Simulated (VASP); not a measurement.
# Nd2SiS: single point with PBE

The system is Nd2SiS.

```
CELL_PARAMETERS angstrom
4.16309 0.00000 0.00000
0.00000 4.16309 0.00000
0.00000 0.00000 5.88881
ATOMIC_POSITIONS crystal
Nd 0.00000 0.00000 0.50000
Nd 0.50000 0.50000 0.00000
Si 0.00000 0.00000 0.00000
S 0.50000 0.50000 0.50000
```

The cell was built from a structure type or drawn by symmetry, and may not be a known phase.

| Property | Result |
| --- | --- |
| Program | VASP 6.6.1 |
| Task | single point |
| Functional | PBE |
| Potentials or basis | VASP PAW PBE potentials, release 64 (Nd_3, Si, S), 4f in core |
| Cutoff | 500 eV |
| k mesh | 4 × 4 × 4 |
| Occupations | gaussian, width 0.1 eV |
| Spin | no spin polarisation |
| Dipole correction | no |
| Mended | yes |
| Further INCAR settings | ALGO = Normal; EDIFF = 1e-06; NBANDS = 24 |

```json
{
  "Pressure": "0.4 GPa",
  "Band gap on the k mesh": "zero (bands 16 and 17 overlap by 1.14 eV)"
}
```

Levels at points of the mesh, in eV from the Fermi level:
| k point | band 12 | band 13 | band 14 | band 15 | band 16 | band 17 | band 18 | band 19 | band 20 | band 21 |
| --- | --- | --- | --- | --- | --- | --- | --- | --- | --- | --- |
| (0.00, 0.00, 0.00) | -2.76 | -2.76 | -1.04 | 0.42 | 0.90 | 0.90 | 0.94 | 1.49 | 1.49 | 1.62 |
| (0.50, 0.00, 0.00) | -4.04 | -3.39 | -2.57 | -1.08 | -1.02 | 1.92 | 2.32 | 2.70 | 3.01 | 3.15 |
| (0.50, 0.50, 0.00) | -3.45 | -2.81 | -1.00 | -1.00 | 0.01 | 0.01 | 0.87 | 2.82 | 2.91 | 3.90 |
| (0.00, 0.00, 0.50) | -2.90 | -2.90 | -2.10 | -0.50 | 0.03 | 0.44 | 0.44 | 1.90 | 2.37 | 2.56 |
| (0.50, 0.00, 0.50) | -4.67 | -4.14 | -2.44 | -2.04 | -1.33 | 3.11 | 3.27 | 3.41 | 3.60 | 3.79 |
| (0.50, 0.50, 0.50) | -3.62 | -3.62 | -1.47 | -1.25 | -1.25 | 1.82 | 1.82 | 2.94 | 2.94 | 3.55 |

It took 18 s on 1 thread of Intel(R) Xeon(R) 6975P-C (Granite Rapids), with other jobs on the host, peak memory 0.21 GiB.

Caveat: the k points lie up to 0.38 Å⁻¹ apart, too coarse for converged energies and pressures of a metal; spin-orbit coupling is left out, which moves the levels of the heavy elements; the 4f electrons are frozen in the core, so they carry no moment and show no levels; the run has no spin polarisation. With open d or f shells a metallic result of PBE can be an artefact of self-interaction; +U or a hybrid may open a gap.
